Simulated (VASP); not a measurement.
# InP (F-43m) in VASP: single point with HSE06

Aim: the single point of InP with HSE06.

All numbers are computed with VASP 6.6.1; they aren't measurements. Logs are shortened: lines on timing, memory, paths and dates and some standing lists are left out, and cuts for length are marked.

**1. The cell of the first run**

The structure is cubic, space group F-43m (No. 216). The conventional cell has a = 5.960 Å, b = 5.960 Å, c = 5.960 Å, α = 90.00°, β = 90.00°, γ = 90.00°. Within 3.4 Å of In (site symmetry -43m) lie 4 P at 2.58 Å. Within 3.4 Å of P (site symmetry -43m) lie 4 In at 2.58 Å.

**2. Single point, HSE06**

The input, POSCAR:

```
InP
1.0
    0.0000000000      2.9800342157      2.9800342157
    2.9800342157      0.0000000000      2.9800342157
    2.9800342157      2.9800342157      0.0000000000
In P
1 1
Direct
    0.0000000000      0.0000000000      0.0000000000
    0.2500000000      0.2500000000      0.2500000000
```

The input, INCAR.step1:

```
PREC = Accurate ; ENCUT = 520
EDIFF = 1E-5 ; ISMEAR = 0
SIGMA = 0.02 ; LREAL = False
LASPH = True ; NELM = 60
ALGO = Normal ; ISIF = 2
LWAVE = True ; LCHARG = False
NBANDS = 16 ; GGA = PE
```

The input, INCAR.step2:

```
PREC = Accurate ; ENCUT = 520
EDIFF = 1E-7 ; ISMEAR = 0
SIGMA = 0.02 ; LREAL = False
LASPH = True ; NELM = 60
ALGO = Normal ; ISIF = 2
LWAVE = False ; LCHARG = False
GGA = PE ; LHFCALC = True
HFSCREEN = 0.2079 ; PRECFOCK = Normal
NBANDS = 16 ; ISTART = 1
```

The input, KPOINTS:

```
regular mesh
0
Gamma
  6 6 6
```

Potentials or basis: VASP PAW PBE potentials, release 64 (In_d, P).

On the command line:

```bash
> cat potpaw_PBE.64/In_d/POTCAR potpaw_PBE.64/P/POTCAR > POTCAR
> cp INCAR.step1 INCAR
> mpirun -np 1 vasp_std > vasp.out
> cp INCAR.step2 INCAR
> mpirun -np 1 vasp_std > vasp.out
```

OUTCAR:

```text
PREC = Accurate
   ENCUT = 520
   EDIFF = 1E-7
   ISMEAR = 0
   LREAL = False
   LASPH = True
   NELM = 60
   ISIF = 2
   GGA = PE
   LHFCALC = True
   HFSCREEN = 0.2079
   PRECFOCK = Normal
   ISTART = 1

 ion  position               nearest neighbor table
   1  0.000  0.000  0.000-   2 2.58   2 2.58   2 2.58   2 2.58
   2  0.250  0.250  0.250-   1 2.58   1 2.58   1 2.58   1 2.58

  LATTYP: Found a face centered cubic cell.
 ALAT       =     5.9600684314

  Lattice vectors:

 A1 = (   0.0000000000,   2.9800342157,   2.9800342157)
 A2 = (   2.9800342157,   0.0000000000,   2.9800342157)
 A3 = (   2.9800342157,   2.9800342157,   0.0000000000)

Analysis of symmetry for initial positions (statically):
=====================================================================
 Subroutine PRICEL returns:
 Original cell was already a primitive cell.

 Routine SETGRP: Setting up the symmetry group for a
 face centered cubic supercell.

 Subroutine GETGRP returns: Found 24 space group operations
 (whereof 24 operations were pure point group operations)
 out of a pool of 48 trial point group operations.

The static configuration has the point symmetry T_d .

Analysis of symmetry for dynamics (positions and initial velocities):
=====================================================================
 Subroutine PRICEL returns:
 Original cell was already a primitive cell.

 Routine SETGRP: Setting up the symmetry group for a
 face centered cubic supercell.

 Subroutine GETGRP returns: Found 24 space group operations
 (whereof 24 operations were pure point group operations)
 out of a pool of 48 trial point group operations.

The dynamic configuration has the point symmetry T_d .

 Subroutine INISYM returns: Found 24 space group operations
 (whereof 24 operations are pure point group operations),
 and found     1 'primitive' translations

----------------------------------------------------------------------------------------

                                     Primitive cell

  volume of cell :      52.9290

  direct lattice vectors                    reciprocal lattice vectors
     0.000000000  2.980034216  2.980034216    -0.167783308  0.167783308  0.167783308
     2.980034216  0.000000000  2.980034216     0.167783308 -0.167783308  0.167783308
     2.980034216  2.980034216  0.000000000     0.167783308  0.167783308 -0.167783308

  length of vectors
     4.214404804  4.214404804  4.214404804     0.290609215  0.290609215  0.290609215

  position of ions in fractional coordinates (direct lattice)
     0.000000000  0.000000000  0.000000000
     0.250000000  0.250000000  0.250000000

  ion indices of the primitive-cell ions
   primitive index   ion index
                 1           1
                 2           2

----------------------------------------------------------------------------------------

 KPOINTS: regular mesh

Automatic generation of k-mesh.
 Grid dimensions read from file:
 generate k-points for:    6    6    6

 Generating k-lattice:

  Cartesian coordinates                     Fractional coordinates (reciprocal lattice)
    -0.027963885  0.027963885  0.027963885     0.166666667  0.000000000  0.000000000
     0.027963885 -0.027963885  0.027963885     0.000000000  0.166666667  0.000000000
     0.027963885  0.027963885 -0.027963885     0.000000000  0.000000000  0.166666667

  Length of vectors
     0.048434869  0.048434869  0.048434869

  Shift w.r.t. Gamma in fractional coordinates (k-lattice)
     0.000000000  0.000000000  0.000000000

 Subroutine IBZKPT returns following result:
 ===========================================

 Found     16 irreducible k-points:

 Following reciprocal coordinates:
            Coordinates               Weight
  0.000000  0.000000  0.000000      1.000000
  0.166667  0.000000  0.000000      8.000000
  0.333333  0.000000  0.000000      8.000000
  0.500000  0.000000  0.000000      4.000000
  0.166667  0.166667  0.000000      6.000000
  0.333333  0.166667  0.000000     24.000000
[... 8 lines left out ...]
 -0.333333  0.333333  0.166667     24.000000
 -0.333333  0.500000  0.166667     12.000000
   k-points           NKPTS =     16   k-points in BZ     NKDIM =    216   number of bands    NBANDS=     16
   number of dos      NEDOS =    301   number of ions     NIONS =      2
   total plane-waves  NPLWV =  32768
   dimension x,y,z NGX =    32 NGY =   32 NGZ =   32
   dimension x,y,z NGXF=    64 NGYF=   64 NGZF=   64
   ions per type =               1   1
   NGX,Y,Z   is equivalent  to a cutoff of  12.62, 12.62, 12.62 a.u.
   NGXF,Y,Z  is equivalent  to a cutoff of  25.25, 25.25, 25.25 a.u.
 SYSTEM =  unknown system
   PREC   = accura    normal or accurate (medium, high low for compatibility)
   ISTART =      1    job   : 0-new  1-cont  2-samecut
   ICHARG =      0    charge: 1-file 2-atom 10-const
   ISPIN  =      1    spin polarized calculation?
   LNONCOLLINEAR =      F non collinear calculations
   LSORBIT =      F    spin-orbit coupling
   LASPH  =      T    aspherical Exc in radial PAW
   ENCUT  =  520.0 eV  38.22 Ry    6.18 a.u.   7.84  7.84  7.84*2*pi/ulx,y,z
   NELM   =     60;   NELMIN=  2; NELMDL=  0     # of ELM steps
   EDIFF  = 0.1E-06   stopping-criterion for ELM
   LREAL  =      F    real-space projection
   EDIFFG = 0.1E-05   stopping-criterion for IOM
   NSW    =      0    number of steps for IOM
   IBRION =     -1    ionic relax: 0-MD 1-quasi-New 2-CG
   NFREE  =      0    steps in history (QN), initial steepest desc. (CG)
   ISIF   =      2    stress and relaxation
   ISYM   =      3    0-nonsym 1-usesym 2-fastsym
   POTIM  = 0.5000    time-step for ionic-motion
   TEBEG  =    0.0;   TEEND  =   0.0 temperature during run
   PSTRESS=    0.0 pullay stress
   NELECT =      18.0000    total number of electrons
   NUPDOWN=      -1.0000    fix difference up-down
   EMIN   =  10.00;   EMAX   =-10.00  energy-range for DOS
   EFERMI =   0.00;   METHOD = LEGACY
   ISMEAR =     0;   SIGMA  =   0.02  broadening in eV -4-tet -1-fermi 0-gaus
   EFERMI_NEDOS =   21; number of points for ismear=-14 and -15
   IALGO  =     38    algorithm
   IMIX   =      1    mixing-type and parameters
     AMIX     =   0.40;   BMIX     =  1.00
     AMIX_MAG =   1.60;   BMIX_MAG =  1.00
  volume/ion in A,a.u.               =      26.46       178.59
  Fermi-wavevector in a.u.,A,eV,Ry     =   1.142706  2.159401 17.766167  1.305776
  Thomas-Fermi vector in A             =   2.279403
   LORBIT       =      0    0 simple, 1 ext, 2 COOP (PROOUT), +10 PAW based schemes
   GGA     = PE    functional components
   LHFCALC =     T    Hartree Fock is set to
   PRECFOCK=normal    Normal, Fast or Accurate (Low or Medium for compatibility)
   ENCUT4O =  -1.0   cutoff for four orbital integrals eV
   NKREDX  =     1    reduce k-point grid by
   NKREDY  =     1    reduce k-point grid by
   NKREDZ  =     1    reduce k-point grid by
   AEXX    =    0.2500 exact exchange contribution
   HFSCREEN=    0.2079 screening length (either q_TF or 0.3 A-1)
   HFSCREENC=   0.2079 screening length for correlation (either q_TF or 0.3 A-1)
   ENCUTFOCK=  -1.0 apply spherical cutoff to Coloumb kernel
   IVDW    =     0    specifies the selected vdW correction
   LEPSILON=     F    determine dielectric tensor
   LRPA    =     F    only Hartree local field effects (RPA)
 non-spin polarized calculation
 Gauss-broadening in eV      SIGMA  =   0.02
  energy-cutoff  :      520.00
  volume of cell :       52.93
 maximum number of plane-waves:      1458
  NGX = 24; NGY = 24; NGZ = 24

 number of electron      18.0000005 magnetization

 Free energy of the ion-electron system (eV)
  ---------------------------------------------------
  ext. energy  EPLUGINS =         0.00000000
  ---------------------------------------------------
  free energy    TOTEN  =        -9.97587938 eV

  energy without entropy =       -9.97587938  energy(sigma->0) =       -9.97587938

 E-fermi :   4.3483     XC(G=0):  -7.5567

 val. band max:        4.2403959110   @ k =   0.0000   0.0000   0.0000
 cond. band min:       5.4298457159   @ k =   0.0000   0.0000   0.0000
 fundamental gap:      1.1894498049
 Fermi energy:         4.3483441635

 k-point     1 :       0.0000    0.0000    0.0000
  band No.  band energies     occupation
      1     -11.5699      2.00000
      2     -11.5699      2.00000
      3     -11.5699      2.00000
      4     -11.4323      2.00000
      5     -11.4323      2.00000
      6      -8.1492      2.00000
[... 8 lines left out ...]
     15      14.6388      0.00000
     16      14.6388      0.00000

 k-point     2 :       0.1667    0.0000    0.0000
  band No.  band energies     occupation
      1     -11.5942      2.00000
      2     -11.5593      2.00000
      3     -11.5593      2.00000
      4     -11.4320      2.00000
      5     -11.4320      2.00000
      6      -7.8350      2.00000
[... 8 lines left out ...]
     15      13.7613      0.00000
     16      14.5143      0.00000

 k-point     3 :       0.3333    0.0000    0.0000
  band No.  band energies     occupation
      1     -11.6406      2.00000
      2     -11.5420      2.00000
      3     -11.5420      2.00000
      4     -11.4271      2.00000
      5     -11.4271      2.00000
      6      -7.0292      2.00000
[... 8 lines left out ...]
     15      14.2706      0.00000
     16      14.2706      0.00000

 k-point     4 :       0.5000    0.0000    0.0000
  band No.  band energies     occupation
      1     -11.6630      2.00000
      2     -11.5358      2.00000
      3     -11.5358      2.00000
      4     -11.4221      2.00000
      5     -11.4221      2.00000
      6      -6.4460      2.00000
[... 8 lines left out ...]
     15      15.9267      0.00000
     16      15.9267      0.00000
[... 172 lines left out ...]
 k-point    14 :       0.5000    0.3333    0.1667
  band No.  band energies     occupation
      1     -11.6768      2.00000
      2     -11.5225      2.00000
      3     -11.5076      2.00000
      4     -11.4481      2.00000
      5     -11.4178      2.00000
      6      -6.4024      2.00000
[... 8 lines left out ...]
     15      16.2566      0.00000
     16      17.0312      0.00000

 k-point    15 :      -0.3333    0.3333    0.1667
  band No.  band energies     occupation
      1     -11.6850      2.00000
      2     -11.5225      2.00000
      3     -11.4983      2.00000
      4     -11.4437      2.00000
      5     -11.4217      2.00000
      6      -5.9433      2.00000
[... 8 lines left out ...]
     15      16.2469      0.00000
     16      16.8421      0.00000

 k-point    16 :      -0.3333    0.5000    0.1667
  band No.  band energies     occupation
      1     -11.7021      2.00000
      2     -11.5076      2.00000
      3     -11.4863      2.00000
      4     -11.4562      2.00000
      5     -11.4148      2.00000
      6      -5.7449      2.00000
[... 8 lines left out ...]
     15      16.5571      0.00000
     16      17.2168      0.00000

------------------------ aborting loop because EDIFF is reached ----------------------------------------

  FORCE on cell =-STRESS in cart. coord.  units (eV):
  Direction    XX          YY          ZZ          XY          YZ          ZX
  --------------------------------------------------------------------------------------
  -------------------------------------------------------------------------------------
  Total       -0.6650627     -0.6650627     -0.6650627     -0.0000000      0.0000000      0.0000000
  in kB      -20.1316525    -20.1316525    -20.1316525     -0.0000000      0.0000000      0.0000000
  external PRESSURE =     -20.1316525 kB  Pullay stress =       0.0000000 kB

 VOLUME and BASIS-vectors are now :
 -----------------------------------------------------------------------------
  energy-cutoff  :      520.00
  volume of cell :       52.93
      direct lattice vectors                 reciprocal lattice vectors
     0.000000000  2.980034216  2.980034216    -0.167783308  0.167783308  0.167783308
     2.980034216  0.000000000  2.980034216     0.167783308 -0.167783308  0.167783308
     2.980034216  2.980034216  0.000000000     0.167783308  0.167783308 -0.167783308

 POSITION                                       TOTAL-FORCE (eV/Angst)
 -----------------------------------------------------------------------------------
      0.00000      0.00000      0.00000         0.000000     -0.000000      0.000000
      1.49002      1.49002      1.49002        -0.000000      0.000000     -0.000000
 -----------------------------------------------------------------------------------
    total drift:                                0.000007      0.000009      0.000005

  FREE ENERGIE OF THE ION-ELECTRON SYSTEM (eV)
  ---------------------------------------------------
  free  energy   TOTEN  =        -9.9758793767 eV

  energy  without entropy=       -9.9758793767  energy(sigma->0) =       -9.97587938
```

It took 50 min on 1 thread of Intel Xeon Platinum 8488C (Sapphire Rapids), shared host; peak memory 0.3 GiB.

What came out:

```yaml
Free_energy: -9.9759 eV
Pressure: -2.0 GPa
Band_gap_on_the_k_mesh: 1.19 eV
```

Levels at points of the mesh, in eV from the valence-band top:
```csv
k point,band 5,band 6,band 7,band 8,band 9,band 10,band 11,band 12,band 13,band 14
"(0.00, 0.00, 0.00)",-15.67,-12.39,0.00,0.00,0.00,1.19,4.90,4.90,4.90,9.32
"(0.50, 0.00, 0.00)",-15.66,-10.69,-5.97,-0.99,-0.99,2.11,5.64,5.64,7.92,10.31
"(0.50, 0.50, 0.00)",-15.64,-10.03,-6.01,-2.36,-2.36,2.44,2.98,10.07,10.54,10.54
```

Caveat: the PAW data sets were made with another functional, which shifts forces and pressure a little; spin-orbit coupling is left out, which moves the levels of the heavy elements.
